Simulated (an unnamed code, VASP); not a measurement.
**One calculation of TiSb, two programs**

```
CELL_PARAMETERS angstrom
3.98973 0.00000 0.00000
-1.99486 3.45521 0.00000
0.00000 0.00000 6.18372
ATOMIC_POSITIONS crystal
Ti 0.00000 0.00000 0.00000
Ti 0.00000 0.00000 0.50000
Sb 0.33333 0.66667 0.25000
Sb 0.66667 0.33333 0.75000
```

Alike in both runs: task electric field gradients; functional PBEsol; k mesh 12 × 12 × 7; occupations fermi-dirac, width 0.05 eV; no spin polarisation.

```csv
,VASP,unnamed code
version,VASP 6.6.1,unnamed code
potentials or method,"VASP PAW PBE potentials, release 64 (Ti_sv, Sb), cutoff 520 eV","all-electron PAW with datasets made for the crystal, scalar-relativistic"
```

```csv
,VASP,unnamed code,unnamed code less VASP
pressure (GPa),0.1,0.0,-0.13
size of Vzz on the site where it differs most (V/Å²),53.8,58.4,+4.66
```

VASP's potentials were made for PBE, not for PBEsol. The unnamed code ran all-electron here, and VASP with PAW potentials.

Neither program's run includes spin-orbit coupling.

Time and hardware:

- unnamed code: 40 s of wall time on 1 thread of an Intel Xeon Platinum 8488C (Sapphire Rapids), started by `dft run input.yaml --threads 1 --pin off --max-ram 3072MiB --backend cpu --events-out ev --progress --plain --runs-dir out`.

Each run was timed once on a host shared with other jobs, which can slow it. A run may also have computed things that aren't shown. The unnamed code was a development build. These times show the scale of the cost.
